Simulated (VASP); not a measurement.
# WSe2 in VASP: single point with r2SCAN

Aim: the single point of WSe2 with r2SCAN.

Program: VASP 6.6.1. These are calculated values, not measurements. Logs are shortened: lines on timing, memory, paths and dates and some standing lists are left out, and cuts for length are marked.

## (1) The cell of the first run

The cell holds a slab with vacuum, 3 atoms: a = 3.314 Å, b = 3.314 Å, c = 25.419 Å, α = 90.00°, β = 90.00°, γ = 120.00°.

## (2) Single point, r2SCAN

Input file POSCAR:

```
WSe2
1.0
    3.3135232921      0.0000000000      0.0000000000
   -1.6567616461      2.8695953470      0.0000000000
    0.0000000000      0.0000000000     25.4194945407
Se W
2 1
Direct
    0.6666666667      0.3333333333      0.5780466189
    0.6666666667      0.3333333333      0.7090924841
    0.0000000000      1.0000000000      0.6437785342
```

Input file INCAR.step1:

```
ALGO = Normal
DIPOL = 0.5 0.5 0.644
EDIFF = 1E-5
ENCUT = 440
GGA = PE
GGA_COMPAT = False
IDIPOL = 3
ISMEAR = 0
LASPH = True
LCHARG = False
LDIPOL = True
LREAL = False
LWAVE = True
NBANDS = 20
NELM = 120
NELMDL = -8
PREC = Accurate
SIGMA = 0.04
```

Input file INCAR.step2:

```
ALGO = Normal
DIPOL = 0.5 0.5 0.644
EDIFF = 1E-6
ENCUT = 440
GGA_COMPAT = False
IDIPOL = 3
ISIF = 2
ISMEAR = 0
ISTART = 1
LASPH = True
LCHARG = False
LDIPOL = True
LMIXTAU = True
LREAL = False
LWAVE = False
METAGGA = R2SCAN
NBANDS = 20
NELM = 120
PREC = Accurate
SIGMA = 0.04
```

Input file KPOINTS:

```
k-points
0
Gamma
  12 12 1
```

Potentials or basis: VASP PAW PBE potentials, release 64 (Se, W_sv).

Run with:

```bash
$ cat potpaw_PBE.64/Se/POTCAR potpaw_PBE.64/W_sv/POTCAR > POTCAR
$ cp INCAR.step1 INCAR
$ mpirun -np 1 vasp_std > vasp.out
$ cp INCAR.step2 INCAR
$ mpirun -np 1 vasp_std > vasp.out
```

OUTCAR:

```text
EDIFF = 1E-6
   ENCUT = 440
   ISIF = 2
   ISMEAR = 0
   ISTART = 1
   LASPH = True
   LREAL = False
   METAGGA = R2SCAN
   NELM = 120
   PREC = Accurate

 ion  position               nearest neighbor table
   1  0.667  0.333  0.578-   3 2.54   3 2.54   3 2.54
   2  0.667  0.333  0.709-   3 2.53   3 2.53   3 2.53
   3  0.000  0.000  0.644-   2 2.53   2 2.53   2 2.53   1 2.54   1 2.54   1 2.54

  LATTYP: Found a hexagonal cell.
 ALAT       =     3.3135232921
 C/A-ratio  =     7.6714398240

  Lattice vectors:

 A1 = (   3.3135232921,   0.0000000000,   0.0000000000)
 A2 = (  -1.6567616461,   2.8695953470,   0.0000000000)
 A3 = (   0.0000000000,   0.0000000000,  25.4194945407)

Analysis of symmetry for initial positions (statically):
=====================================================================
 Subroutine PRICEL returns:
 Original cell was already a primitive cell.

 Routine SETGRP: Setting up the symmetry group for a
 hexagonal supercell.

 Subroutine GETGRP returns: Found  6 space group operations
 (whereof  6 operations were pure point group operations)
 out of a pool of 24 trial point group operations.

The static configuration has the point symmetry C_3v.

Analysis of symmetry for dynamics (positions and initial velocities):
=====================================================================
 Subroutine PRICEL returns:
 Original cell was already a primitive cell.

 Routine SETGRP: Setting up the symmetry group for a
 hexagonal supercell.

 Subroutine GETGRP returns: Found  6 space group operations
 (whereof  6 operations were pure point group operations)
 out of a pool of 24 trial point group operations.

The dynamic configuration has the point symmetry C_3v.

 Subroutine INISYM returns: Found  6 space group operations
 (whereof  6 operations are pure point group operations),
 and found     1 'primitive' translations

----------------------------------------------------------------------------------------

                                     Primitive cell

  volume of cell :     241.7005

  direct lattice vectors                    reciprocal lattice vectors
     3.313523292  0.000000000  0.000000000     0.301793563  0.174240595  0.000000000
    -1.656761646  2.869595347  0.000000000     0.000000000  0.348481190  0.000000000
     0.000000000  0.000000000 25.419494541     0.000000000  0.000000000  0.039339885

  length of vectors
     3.313523292  3.313523292 25.419494541     0.348481190  0.348481190  0.039339885

  position of ions in fractional coordinates (direct lattice)
     0.666666667  0.333333333  0.578046619
     0.666666667  0.333333333  0.709092484
     0.000000000  0.000000000  0.643778534

  ion indices of the primitive-cell ions
   primitive index   ion index
                 1           1
                 2           2
                 3           3

----------------------------------------------------------------------------------------

 KPOINTS: k-points

Automatic generation of k-mesh.
 Grid dimensions read from file:
 generate k-points for:   12   12    1

 Generating k-lattice:

  Cartesian coordinates                     Fractional coordinates (reciprocal lattice)
     0.025149464  0.014520050  0.000000000     0.083333333 -0.000000000  0.000000000
     0.000000000  0.029040099  0.000000000     0.000000000  0.083333333  0.000000000
     0.000000000  0.000000000  0.039339885     0.000000000  0.000000000  1.000000000

  Length of vectors
     0.029040099  0.029040099  0.039339885

  Shift w.r.t. Gamma in fractional coordinates (k-lattice)
     0.000000000  0.000000000  0.000000000

 Subroutine IBZKPT returns following result:
 ===========================================

 Found     19 irreducible k-points:

 Following reciprocal coordinates:
            Coordinates               Weight
  0.000000  0.000000  0.000000      1.000000
  0.083333  0.000000  0.000000      6.000000
  0.166667 -0.000000  0.000000      6.000000
  0.250000 -0.000000  0.000000      6.000000
  0.333333 -0.000000  0.000000      6.000000
  0.416667 -0.000000  0.000000      6.000000
[... 11 lines left out ...]
  0.333333  0.250000  0.000000     12.000000
  0.333333  0.333333  0.000000      2.000000
   k-points           NKPTS =     19   k-points in BZ     NKDIM =     19   number of bands    NBANDS=     20
   number of dos      NEDOS =    301   number of ions     NIONS =      3
   total plane-waves  NPLWV = 103680
   dimension x,y,z NGX =    24 NGY =   24 NGZ =  180
   dimension x,y,z NGXF=    48 NGYF=   48 NGZF=  360
   ions per type =               2   1
   NGX,Y,Z   is equivalent  to a cutoff of  12.04, 12.04, 11.77 a.u.
   NGXF,Y,Z  is equivalent  to a cutoff of  24.08, 24.08, 23.54 a.u.
 SYSTEM =  unknown system
   PREC   = accura    normal or accurate (medium, high low for compatibility)
   ISTART =      1    job   : 0-new  1-cont  2-samecut
   ICHARG =      0    charge: 1-file 2-atom 10-const
   ISPIN  =      1    spin polarized calculation?
   LNONCOLLINEAR =      F non collinear calculations
   LSORBIT =      F    spin-orbit coupling
   LASPH  =      T    aspherical Exc in radial PAW
   ENCUT  =  440.0 eV  32.34 Ry    5.69 a.u.   5.67  5.67 43.48*2*pi/ulx,y,z
   NELM   =    120;   NELMIN=  2; NELMDL=  0     # of ELM steps
   EDIFF  = 0.1E-05   stopping-criterion for ELM
   LREAL  =      F    real-space projection
   EDIFFG = 0.1E-04   stopping-criterion for IOM
   NSW    =      0    number of steps for IOM
   IBRION =     -1    ionic relax: 0-MD 1-quasi-New 2-CG
   NFREE  =      0    steps in history (QN), initial steepest desc. (CG)
   ISIF   =      2    stress and relaxation
   ISYM   =      2    0-nonsym 1-usesym 2-fastsym
   POTIM  = 0.5000    time-step for ionic-motion
   TEBEG  =    0.0;   TEEND  =   0.0 temperature during run
   PSTRESS=    0.0 pullay stress
   NELECT =      26.0000    total number of electrons
   NUPDOWN=      -1.0000    fix difference up-down
   EMIN   =  10.00;   EMAX   =-10.00  energy-range for DOS
   EFERMI =   0.00;   METHOD = LEGACY
   ISMEAR =     0;   SIGMA  =   0.04  broadening in eV -4-tet -1-fermi 0-gaus
   EFERMI_NEDOS =   21; number of points for ismear=-14 and -15
   IALGO  =     38    algorithm
   IMIX   =      4    mixing-type and parameters
     AMIX     =   0.40;   BMIX     =  1.00
     AMIX_MAG =   1.60;   BMIX_MAG =  1.00
  volume/ion in A,a.u.               =      80.57       543.69
  Fermi-wavevector in a.u.,A,eV,Ry     =   0.778586  1.471315  8.247805  0.606197
  Thomas-Fermi vector in A             =   1.881513
   LORBIT       =      0    0 simple, 1 ext, 2 COOP (PROOUT), +10 PAW based schemes
   METAGGA = R2SCAN    functional components
   LHFCALC =     F    Hartree Fock is set to
   AEXX    =    0.0000 exact exchange contribution
   IVDW    =     0    specifies the selected vdW correction
   LEPSILON=     F    determine dielectric tensor
   LRPA    =     F    only Hartree local field effects (RPA)
 non-spin polarized calculation
 Gauss-broadening in eV      SIGMA  =   0.04
  energy-cutoff  :      440.00
  volume of cell :      241.70
 maximum number of plane-waves:      5097
 NGX is ok and might be reduce to    24
   NGX = 11   NGY = 11   NGZ = 87

 number of electron      25.9999995 magnetization

 dipolmoment           0.000000      0.000000      0.000405 electrons x Angstroem

 Free energy of the ion-electron system (eV)
  ---------------------------------------------------
  ext. energy  EPLUGINS =         0.00000000
  ---------------------------------------------------
  free energy    TOTEN  =       -81.74967882 eV

  energy without entropy =      -81.74967882  energy(sigma->0) =      -81.74967882

 E-fermi :  -2.3124     XC(G=0):  -3.1702

 val. band max:       -2.5312160612   @ k =   0.3333   0.3333   0.0000
 cond. band min:      -0.8767723549   @ k =   0.3333   0.3333   0.0000
 fundamental gap:      1.6544437063
 Fermi energy:        -2.3124078201

 k-point     1 :       0.0000    0.0000    0.0000
  band No.  band energies     occupation
      1     -78.5425      2.00000
      2     -42.1190      2.00000
      3     -42.0147      2.00000
      4     -42.0147      2.00000
      5     -17.9181      2.00000
      6     -16.5673      2.00000
[... 12 lines left out ...]
     19       2.8088      0.00000
     20       2.9149      0.00000

 k-point     2 :       0.0833    0.0000    0.0000
  band No.  band energies     occupation
      1     -78.5418      2.00000
      2     -42.1159      2.00000
      3     -42.0304      2.00000
      4     -42.0183      2.00000
      5     -17.8114      2.00000
      6     -16.5153      2.00000
[... 12 lines left out ...]
     19       2.9417      0.00000
     20       3.1111      0.00000

 k-point     3 :       0.1667   -0.0000    0.0000
  band No.  band energies     occupation
      1     -78.5398      2.00000
      2     -42.1076      2.00000
      3     -42.0731      2.00000
      4     -42.0284      2.00000
      5     -17.5061      2.00000
      6     -16.3668      2.00000
[... 12 lines left out ...]
     19       3.3269      0.00000
     20       3.5511      0.00000

 k-point     4 :       0.2500   -0.0000    0.0000
  band No.  band energies     occupation
      1     -78.5371      2.00000
      2     -42.1310      2.00000
      3     -42.0962      2.00000
      4     -42.0421      2.00000
      5     -17.0481      2.00000
      6     -16.1466      2.00000
[... 12 lines left out ...]
     19       3.9404      0.00000
     20       4.1408      0.00000

 k-point     5 :       0.3333   -0.0000    0.0000
  band No.  band energies     occupation
      1     -78.5344      2.00000
      2     -42.1883      2.00000
      3     -42.0848      2.00000
      4     -42.0557      2.00000
      5     -16.5240      2.00000
      6     -15.9013      2.00000
[... 12 lines left out ...]
     19       4.5492      0.00000
     20       4.6933      0.00000

 k-point     6 :       0.4167   -0.0000    0.0000
  band No.  band energies     occupation
      1     -78.5325      2.00000
      2     -42.2298      2.00000
      3     -42.0764      2.00000
      4     -42.0657      2.00000
      5     -16.0777      2.00000
      6     -15.7011      2.00000
[... 12 lines left out ...]
     19       4.9408      0.00000
     20       5.0657      0.00000

 k-point     7 :       0.5000   -0.0000    0.0000
  band No.  band energies     occupation
      1     -78.5318      2.00000
      2     -42.2450      2.00000
      3     -42.0733      2.00000
      4     -42.0693      2.00000
      5     -15.8954      2.00000
      6     -15.6224      2.00000
[... 12 lines left out ...]
     19       5.1178      0.00000
     20       5.2014      0.00000
[... 162 lines left out ...]
 k-point    15 :       0.3333    0.1667    0.0000
  band No.  band energies     occupation
      1     -78.5318      2.00000
      2     -42.2162      2.00000
      3     -42.0988      2.00000
      4     -42.0733      2.00000
      5     -15.9238      2.00000
      6     -15.6168      2.00000
[... 12 lines left out ...]
     19       5.5798      0.00000
     20       5.8858      0.00000

 k-point    16 :       0.4167    0.1667    0.0000
  band No.  band energies     occupation
      1     -78.5312      2.00000
      2     -42.2262      2.00000
      3     -42.1051      2.00000
      4     -42.0707      2.00000
      5     -15.7640      2.00000
      6     -15.5447      2.00000
[... 12 lines left out ...]
     19       5.9004      0.00000
     20       6.3820      0.00000

 k-point    17 :       0.2500    0.2500    0.0000
  band No.  band energies     occupation
      1     -78.5318      2.00000
      2     -42.2025      2.00000
      3     -42.1127      2.00000
      4     -42.0733      2.00000
      5     -15.9331      2.00000
      6     -15.6150      2.00000
[... 12 lines left out ...]
     19       5.3245      0.00000
     20       5.8787      0.00000

 k-point    18 :       0.3333    0.2500    0.0000
  band No.  band energies     occupation
      1     -78.5308      2.00000
      2     -42.2054      2.00000
      3     -42.1358      2.00000
      4     -42.0691      2.00000
      5     -15.6878      2.00000
      6     -15.4980      2.00000
[... 12 lines left out ...]
     19       4.9481      0.00000
     20       6.5198      0.00000

 k-point    19 :       0.3333    0.3333    0.0000
  band No.  band energies     occupation
      1     -78.5304      2.00000
      2     -42.1875      2.00000
      3     -42.1633      2.00000
      4     -42.0676      2.00000
      5     -15.5994      2.00000
      6     -15.4520      2.00000
[... 12 lines left out ...]
     19       4.2319      0.00000
     20       6.7976      0.00000

------------------------ aborting loop because EDIFF is reached ----------------------------------------

 vacuum level on the upper side and lower side of the slab       (xc-potential included)         0.001        -0.010

  FORCE on cell =-STRESS in cart. coord.  units (eV):
  Direction    XX          YY          ZZ          XY          YZ          ZX
  --------------------------------------------------------------------------------------
  -------------------------------------------------------------------------------------
  Total        0.0374929      0.0374929     -0.1347057     -0.0000000      0.0000000      0.0000000
  in kB        0.2485318      0.2485318     -0.8929330     -0.0000000      0.0000000      0.0000000
  external PRESSURE =      -0.1319565 kB  Pullay stress =       0.0000000 kB

 VOLUME and BASIS-vectors are now :
 -----------------------------------------------------------------------------
  energy-cutoff  :      440.00
  volume of cell :      241.70
      direct lattice vectors                 reciprocal lattice vectors
     3.313523292  0.000000000  0.000000000     0.301793563  0.174240595  0.000000000
    -1.656761646  2.869595347  0.000000000     0.000000000  0.348481190  0.000000000
     0.000000000  0.000000000 25.419494541     0.000000000  0.000000000  0.039339885

 POSITION                                       TOTAL-FORCE (eV/Angst)
 -----------------------------------------------------------------------------------
      1.65676      0.95653     14.69365         0.000000      0.000000      0.112938
      1.65676      0.95653     18.02477        -0.000000     -0.000000      0.044439
      0.00000      0.00000     16.36452         0.000000     -0.000000     -0.157377
 -----------------------------------------------------------------------------------
    total drift:                               -0.000001     -0.000000     -0.000661

  FREE ENERGIE OF THE ION-ELECTRON SYSTEM (eV)
  ---------------------------------------------------
  free  energy   TOTEN  =       -81.7496788209 eV

  energy  without entropy=      -81.7496788209  energy(sigma->0) =      -81.74967882

 vacuum level on the upper side and lower side of the slab         2.791         2.779
```

It took 7.9 min on 1 thread of Intel Xeon 8481C, shared host; peak memory 0.38 GiB.

What came out:

| Quantity | Value |
| --- | --- |
| Free energy | -81.7497 eV |
| Largest force | 0.157 eV/Å |
| Band gap on the k mesh | 1.65 eV |

Forces in eV/Å, atoms in the order of the input:
```
Se   0.000  0.000  0.113
Se   0.000  0.000  0.044
W    0.000  0.000 -0.157
```

Caveat: the PAW data sets were made with another functional, which shifts forces and pressure a little; spin-orbit coupling is left out, which moves the levels of the heavy elements.
